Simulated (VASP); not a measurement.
# Si (Fd-3m) in VASP: single point with PBE

Aim: the single point of Si with PBE.

All numbers are computed with VASP 6.6.1; they aren't measurements. Logs are shortened: lines on timing, memory, paths and dates and some standing lists are left out, and cuts for length are marked.

### 1 The cell of the first run

The structure is cubic, space group Fd-3m (No. 227). Conventional cell: a = 5.470 Å, b = 5.470 Å, c = 5.470 Å, α = 90.00°, β = 90.00°, γ = 90.00°. Within 3.1 Å of Si (site symmetry -43m) lie 4 Si at 2.37 Å.

### 2 Single point, PBE

File INCAR:

```
PREC     = Accurate       # precision mode
ENCUT    = 500            # plane-wave cutoff, eV
EDIFF    = 1E-6           # SCF threshold, eV
ISMEAR   = 0              # smearing method
SIGMA    = 0.02           # smearing width, eV
LREAL    = False          # projectors in reciprocal space
LASPH    = True           # aspherical terms in the spheres
NELM     = 120            # most SCF steps
ALGO     = Normal         # electronic algorithm
ISIF     = 2              # what is computed and relaxed
LWAVE    = False          # write WAVECAR
LCHARG   = True           # write CHGCAR
GGA      = PE             # functional
LELF     = True           # ELF
LVHAR    = True         
NBANDS   = 21             # bands
GGA_COMPAT= False
```

File KPOINTS:

```
regular mesh
0
Gamma
  9 9 4
```

File POSCAR:

```
Si
1.0
    3.8676348855     -0.0000000290      0.0000000000
   -1.9338174176      3.3494700780      0.0000000000
    0.0000000000      0.0000000000      9.4737319042
Si
6
Direct
    0.0000000000      0.0000000000     -0.0000001833
    0.6666666667      0.3333333333      0.0833335167
    0.6666666667      0.3333333333      0.3333331500
    0.3333333333      0.6666666667      0.4166668500
    0.3333333333      0.6666666667      0.6666664833
    0.0000000000      0.0000000000      0.7500001833
```

Potentials or basis: VASP PAW PBE potentials, release 64 (Si).

Started as:

```console
$ cat potpaw_PBE.64/Si/POTCAR > POTCAR
$ mpirun -np 1 vasp_std > vasp.out
```

OUTCAR:

```text
PREC = Accurate
   ENCUT = 500
   EDIFF = 1E-6
   ISMEAR = 0
   LREAL = False
   LASPH = True
   NELM = 120
   ISIF = 2
   GGA = PE

 ion  position               nearest neighbor table
   1  0.000  0.000  1.000-   6 2.37   2 2.37   2 2.37   2 2.37
   2  0.667  0.333  0.083-   3 2.37   1 2.37   1 2.37   1 2.37
   3  0.667  0.333  0.333-   2 2.37   4 2.37   4 2.37   4 2.37
   4  0.333  0.667  0.417-   5 2.37   3 2.37   3 2.37   3 2.37
   5  0.333  0.667  0.667-   4 2.37   6 2.37   6 2.37   6 2.37
   6  0.000  0.000  0.750-   1 2.37   5 2.37   5 2.37   5 2.37

  LATTYP: Found a hexagonal cell.
 ALAT       =     3.8676348855
 C/A-ratio  =     2.4494897230

  Lattice vectors:

 A1 = (   3.8676348855,  -0.0000000290,   0.0000000000)
 A2 = (  -1.9338174176,   3.3494700780,   0.0000000000)
 A3 = (   0.0000000000,   0.0000000000,   9.4737319042)

Analysis of symmetry for initial positions (statically):
=====================================================================
 Subroutine PRICEL returns following result:

  LATTYP: Found a face centered cubic cell.
 ALAT       =     5.4696616804

  Lattice vectors:

 A1 = (   1.9338174342,  -1.1164900356,  -3.1579106354)
 A2 = (   3.8676348849,  -0.0000000287,  -0.0000000019)
 A3 = (   1.9338174176,  -3.3494700780,   0.0000000000)

   3 primitive cells build up your supercell.

 Routine SETGRP: Setting up the symmetry group for a
 hexagonal supercell.

 Subroutine GETGRP returns: Found 12 space group operations
 (whereof  6 operations were pure point group operations)
 out of a pool of 24 trial point group operations.

The static configuration has the point symmetry C_3v.
 The point group associated with its full space group is D_3d.

Analysis of symmetry for dynamics (positions and initial velocities):
=====================================================================
 Subroutine PRICEL returns following result:

  LATTYP: Found a face centered cubic cell.
 ALAT       =     5.4696616804

  Lattice vectors:

 A1 = (   1.9338174342,  -1.1164900356,  -3.1579106354)
 A2 = (   3.8676348849,  -0.0000000287,  -0.0000000019)
 A3 = (   1.9338174176,  -3.3494700780,   0.0000000000)

   3 primitive cells build up your supercell.

 Routine SETGRP: Setting up the symmetry group for a
 hexagonal supercell.

 Subroutine GETGRP returns: Found 12 space group operations
 (whereof  6 operations were pure point group operations)
 out of a pool of 24 trial point group operations.

The dynamic configuration has the point symmetry C_3v.
 The point group associated with its full space group is D_3d.

 Subroutine INISYM returns: Found 12 space group operations
 (whereof  6 operations are pure point group operations),
 and found     3 'primitive' translations

----------------------------------------------------------------------------------------

                                     Primitive cell

  volume of cell :      40.9092

  direct lattice vectors                    reciprocal lattice vectors
     1.933817434 -1.116490036 -3.157910635    -0.000000000 -0.000000000 -0.316665072
     3.867634885 -0.000000029 -0.000000002     0.258555948  0.149277344  0.105555024
     1.933817418 -3.349470078  0.000000000    -0.000000002 -0.298554691  0.105555024

  length of vectors
     3.867634865  3.867634885  3.867634886     0.316665072  0.316665070  0.316665070

  position of ions in fractional coordinates (direct lattice)
     0.000000550  0.999999817  0.999999817
     0.749999450  0.750000183  0.750000183

  ion indices of the primitive-cell ions
   primitive index   ion index
                 1           1
                 2           6

----------------------------------------------------------------------------------------

 KPOINTS: regular mesh

Automatic generation of k-mesh.
 Grid dimensions read from file:
 generate k-points for:    9    9    4

 Generating k-lattice:

  Cartesian coordinates                     Fractional coordinates (reciprocal lattice)
     0.028728439  0.016586372  0.000000000     0.111111111 -0.000000000  0.000000000
     0.000000000  0.033172743  0.000000000     0.000000000  0.111111111  0.000000000
     0.000000000  0.000000000  0.026388756     0.000000000  0.000000000  0.250000000

  Length of vectors
     0.033172743  0.033172743  0.026388756

  Shift w.r.t. Gamma in fractional coordinates (k-lattice)
     0.000000000  0.000000000  0.000000000

 Subroutine IBZKPT returns following result:
 ===========================================

 Found     43 irreducible k-points:

 Following reciprocal coordinates:
            Coordinates               Weight
  0.000000  0.000000  0.000000      1.000000
  0.111111 -0.000000  0.000000      6.000000
  0.222222 -0.000000  0.000000      6.000000
  0.333333  0.000000  0.000000      6.000000
  0.444444 -0.000000  0.000000      6.000000
  0.111111  0.111111  0.000000      6.000000
[... 16 lines left out ...]
  0.222222  0.111111  0.250000     12.000000
 -0.111111  0.333333  0.250000     12.000000
 [... further k-points ...]
   k-points           NKPTS =     43   k-points in BZ     NKDIM =     43   number of bands    NBANDS=     21
   number of dos      NEDOS =    301   number of ions     NIONS =      6
   total plane-waves  NPLWV =  54880
   dimension x,y,z NGX =    28 NGY =   28 NGZ =   70
   dimension x,y,z NGXF=    56 NGYF=   56 NGZF=  140
   ions per type =               6
   NGX,Y,Z   is equivalent  to a cutoff of  12.04, 12.04, 12.28 a.u.
   NGXF,Y,Z  is equivalent  to a cutoff of  24.07, 24.07, 24.57 a.u.
 SYSTEM =  unknown system
   PREC   = accura    normal or accurate (medium, high low for compatibility)
   ISTART =      0    job   : 0-new  1-cont  2-samecut
   ICHARG =      2    charge: 1-file 2-atom 10-const
   ISPIN  =      1    spin polarized calculation?
   LNONCOLLINEAR =      F non collinear calculations
   LSORBIT =      F    spin-orbit coupling
   LASPH  =      T    aspherical Exc in radial PAW
   ENCUT  =  500.0 eV  36.75 Ry    6.06 a.u.   7.05  7.05 17.27*2*pi/ulx,y,z
   NELM   =    120;   NELMIN=  2; NELMDL= -5     # of ELM steps
   EDIFF  = 0.1E-05   stopping-criterion for ELM
   LREAL  =      F    real-space projection
   EDIFFG = 0.1E-04   stopping-criterion for IOM
   NSW    =      0    number of steps for IOM
   IBRION =     -1    ionic relax: 0-MD 1-quasi-New 2-CG
   NFREE  =      0    steps in history (QN), initial steepest desc. (CG)
   ISIF   =      2    stress and relaxation
   ISYM   =      2    0-nonsym 1-usesym 2-fastsym
   POTIM  = 0.5000    time-step for ionic-motion
   TEBEG  =    0.0;   TEEND  =   0.0 temperature during run
   PSTRESS=    0.0 pullay stress
   NELECT =      24.0000    total number of electrons
   NUPDOWN=      -1.0000    fix difference up-down
   EMIN   =  10.00;   EMAX   =-10.00  energy-range for DOS
   EFERMI =   0.00;   METHOD = LEGACY
   ISMEAR =     0;   SIGMA  =   0.02  broadening in eV -4-tet -1-fermi 0-gaus
   EFERMI_NEDOS =   21; number of points for ismear=-14 and -15
   IALGO  =     38    algorithm
   IMIX   =      4    mixing-type and parameters
     AMIX     =   0.40;   BMIX     =  1.00
     AMIX_MAG =   1.60;   BMIX_MAG =  1.00
  volume/ion in A,a.u.               =      20.45       138.03
  Fermi-wavevector in a.u.,A,eV,Ry     =   0.950235  1.795684 12.285334  0.902947
  Thomas-Fermi vector in A             =   2.078593
   LORBIT       =      0    0 simple, 1 ext, 2 COOP (PROOUT), +10 PAW based schemes
   GGA     = PE    functional components
   LHFCALC =     F    Hartree Fock is set to
   AEXX    =    0.0000 exact exchange contribution
   IVDW    =     0    specifies the selected vdW correction
   LEPSILON=     F    determine dielectric tensor
   LRPA    =     F    only Hartree local field effects (RPA)
 non-spin polarized calculation
 Gauss-broadening in eV      SIGMA  =   0.02
  energy-cutoff  :      500.00
  volume of cell :      122.73
 maximum number of plane-waves:      3145
   NGX = 15   NGY = 15   NGZ = 35

 number of electron      24.0000000 magnetization

 Free energy of the ion-electron system (eV)
  ---------------------------------------------------
  ext. energy  EPLUGINS =         0.00000000
  ---------------------------------------------------
  free energy    TOTEN  =       -32.54726363 eV

  energy without entropy =      -32.54726363  energy(sigma->0) =      -32.54726363

 E-fermi :   5.7500     XC(G=0):  -9.3251

 val. band max:        5.6111338201   @ k =   0.0000   0.0000   0.0000
 cond. band min:       6.3170939455   @ k =   0.4444  -0.0000   0.2500
 fundamental gap:      0.7059601255
 Fermi energy:         5.7500012411

 k-point     1 :       0.0000    0.0000    0.0000
  band No.  band energies     occupation
      1      -6.2001      2.00000
      2      -4.8507      2.00000
      3      -4.8507      2.00000
      4       0.3432      2.00000
      5       0.3432      2.00000
      6       4.6291      2.00000
[... 13 lines left out ...]
     20       9.1144      0.00000
     21       9.1144      0.00000

 k-point     2 :       0.1111   -0.0000    0.0000
  band No.  band energies     occupation
      1      -6.0590      2.00000
      2      -4.7144      2.00000
      3      -4.7112      2.00000
      4       0.3799      2.00000
      5       0.3872      2.00000
      6       3.4473      2.00000
[... 13 lines left out ...]
     20       9.3335      0.00000
     21       9.7405      0.00000

 k-point     3 :       0.2222   -0.0000    0.0000
  band No.  band energies     occupation
      1      -5.6421      2.00000
      2      -4.3258      2.00000
      3      -4.2934      2.00000
      4       0.2976      2.00000
      5       0.3074      2.00000
      6       2.1102      2.00000
[... 13 lines left out ...]
     20      10.4354      0.00000
     21      10.8939      0.00000
[... 457 lines left out ...]
 k-point    23 :       0.2222    0.1111    0.2500
  band No.  band energies     occupation
      1      -5.1553      2.00000
      2      -4.4576      2.00000
      3      -3.3454      2.00000
      4      -0.7473      2.00000
      5       0.7517      2.00000
      6       1.3071      2.00000
[... 13 lines left out ...]
     20      10.9626      0.00000
     21      11.1384      0.00000

 k-point    24 :      -0.1111    0.3333    0.2500
  band No.  band energies     occupation
      1      -5.1434      2.00000
      2      -4.4963      2.00000
      3      -3.2884      2.00000
      4      -0.8155      2.00000
      5       0.4271      2.00000
      6       1.8194      2.00000
[... 13 lines left out ...]
     20      10.3896      0.00000
     21      10.5328      0.00000

 [... further k-points ...]

------------------------ aborting loop because EDIFF is reached ----------------------------------------

  FORCE on cell =-STRESS in cart. coord.  units (eV):
  Direction    XX          YY          ZZ          XY          YZ          ZX
  --------------------------------------------------------------------------------------
  -------------------------------------------------------------------------------------
  Total       -0.0352379     -0.0352379     -0.0499737     -0.0000000     -0.0000000     -0.0000000
  in kB       -0.4600207     -0.4600207     -0.6523928     -0.0000000     -0.0000000     -0.0000000
  external PRESSURE =      -0.5241448 kB  Pullay stress =       0.0000000 kB

 VOLUME and BASIS-vectors are now :
 -----------------------------------------------------------------------------
  energy-cutoff  :      500.00
  volume of cell :      122.73
      direct lattice vectors                 reciprocal lattice vectors
     3.867634885 -0.000000029  0.000000000     0.258555948  0.149277344  0.000000000
    -1.933817418  3.349470078  0.000000000     0.000000002  0.298554691  0.000000000
     0.000000000  0.000000000  9.473731904     0.000000000  0.000000000  0.105555024

 POSITION                                       TOTAL-FORCE (eV/Angst)
 -----------------------------------------------------------------------------------
      0.00000      0.00000      9.47373        -0.000000      0.000000      0.000949
      1.93382      1.11649      0.78948         0.000000      0.000000     -0.000949
      1.93382      1.11649      3.15791        -0.000000     -0.000000      0.000949
      0.00000      2.23298      3.94739         0.000000      0.000000     -0.000949
      0.00000      2.23298      6.31582        -0.000000     -0.000000      0.000949
      0.00000      0.00000      7.10530         0.000000      0.000000     -0.000949
 -----------------------------------------------------------------------------------
    total drift:                                0.000000      0.000000      0.000000

  FREE ENERGIE OF THE ION-ELECTRON SYSTEM (eV)
  ---------------------------------------------------
  free  energy   TOTEN  =       -32.5472636279 eV

  energy  without entropy=      -32.5472636279  energy(sigma->0) =      -32.54726363
```

Run time: 72 s. Hardware: 1 thread of Intel Xeon 8481C, shared host; peak memory 0.25 GiB.

What came out:

- Free energy: -32.5473 eV
- Pressure: -0.1 GPa
- Band gap on the k mesh: 0.71 eV

Levels at points of the mesh, in eV from the valence-band top:
```
           k point  band 8  band 9  band 10  band 11  band 12  band 13  band 14  band 15  band 16  band 17
(0.00, 0.00, 0.00)   -0.98   -0.98     0.00     0.00     0.00     1.69     1.69     2.56     2.56     2.56
(0.00, 0.00, 0.50)   -1.18   -0.44    -0.44    -0.44    -0.44     1.46     2.28     2.28     3.19     3.19
```

A k mesh can miss the band edges.
